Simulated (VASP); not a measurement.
Ca2I: single point with PBE

Crystal: Ca2I.

```
Ca I
1.0
     0.00000    3.64487    3.64487
     3.64487    0.00000    3.64487
     3.64487    3.64487    0.00000
Ca I
2 1
Direct
  0.25000 0.25000 0.25000
  0.75000 0.75000 0.75000
  0.00000 0.00000 0.00000
```

```yaml
Program: VASP 6.6.1
Task: single point
Functional: PBE
Potentials_or_basis: VASP PAW PBE potentials, release 64 (Ca_sv, I)
Cutoff: 520 eV
k_mesh: 4 × 4 × 4
Occupations: gaussian, width 0.1 eV
Spin: no spin polarisation
```

```yaml
Pressure: 4.6 GPa
Band_gap_on_the_k_mesh: zero (an odd number of electrons rules out a gap without spin polarisation)
```

Levels at points of the mesh, in eV from the Fermi level:
| k point | band 10 | band 11 | band 12 | band 13 | band 14 | band 15 | band 16 | band 17 |
| --- | --- | --- | --- | --- | --- | --- | --- | --- |
| (0.00, 0.00, 0.00) | -5.88 | -5.88 | -5.88 | -2.11 | -0.16 | -0.16 | 2.22 | 2.22 |
| (0.50, 0.00, 0.00) | -6.55 | -5.81 | -5.81 | -0.24 | 0.33 | 0.33 | 0.35 | 1.61 |
| (0.50, 0.50, 0.00) | -6.67 | -5.81 | -5.81 | -1.37 | -0.55 | 0.69 | 1.97 | 1.97 |

It took 13 s on 1 thread of Intel(R) Xeon(R) Platinum 8488C (Sapphire Rapids), with other jobs on the host, peak memory 0.23 GiB.

Caveat: the k points lie up to 0.37 Å⁻¹ apart, too coarse for converged energies and pressures of a metal; spin-orbit coupling is left out, which moves the levels of the heavy elements.
